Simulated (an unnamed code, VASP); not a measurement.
# One calculation of CO2, two programs

```xyz
12
Lattice="6.2341 0.0000 0.0000 0.0000 6.2341 0.0000 0.0000 0.0000 6.0858" Properties=species:S:1:pos:R:3 pbc="T T T"
C     0.0000    0.0000    0.0000
C     3.1171    0.0000    3.0429
C     3.1171    3.1171    0.0000
C     0.0000    3.1171    3.0429
O     0.6950    0.6950    0.6785
O     2.4221    5.5391    3.7213
O     3.8121    2.4221    5.4073
O     5.5391    3.8121    2.3644
O     5.5391    5.5391    5.4073
O     3.8121    0.6950    2.3644
O     2.4221    3.8121    0.6785
O     0.6950    2.4221    3.7213
```

Alike in both runs: task single point; functional PBE; k mesh 4 × 4 × 4; occupations gaussian, width 0.05 eV; no spin polarisation.

```csv
,VASP,unnamed code
version,VASP 6.6.1,unnamed code
potentials or method,"VASP PAW PBE potentials, release 64 (C, O)","scalar-relativistic, plane waves, PAW"
plane-wave cutoff (eV),520,520
valence electrons in the cell,64,64
```

|  | VASP | unnamed code | unnamed code less VASP |
| --- | --- | --- | --- |
| gap on the k mesh at the Fermi level (eV) | 6.41 | 6.42 | +0.017 |
| least direct gap on the mesh (eV) | 6.41 | 6.42 | +0.017 |
| pressure (GPa) | -4.1 | -5.0 | -0.96 |
| traceless stress, the component that is largest in VASP (GPa) | 0.16 | 0.20 | +0.036 |
| rms of the force components (eV/Å) | 0.828 | 1.080 | +0.2519 |

Atom by atom the forces differ by 0.252 eV/Å (rms over components). With one functional, cell and mesh, what is left measures potentials, basis and numerics.

Noted on VASP's run: the standard files for N, O and F lose accuracy on very short bonds.

Cost of the runs:

- unnamed code: 6.3 s of wall time on 2 threads of an Intel Xeon 6975P-C (Granite Rapids), started by `dft run input.yaml --threads 2 --pin off --max-ram 4096MiB --backend cpu --events-out ev --progress --plain --runs-dir out`.

Each run was timed once on a shared host, so it is rough. A run may also have computed things that aren't shown. The unnamed code was a development build. These times show the scale of the cost.
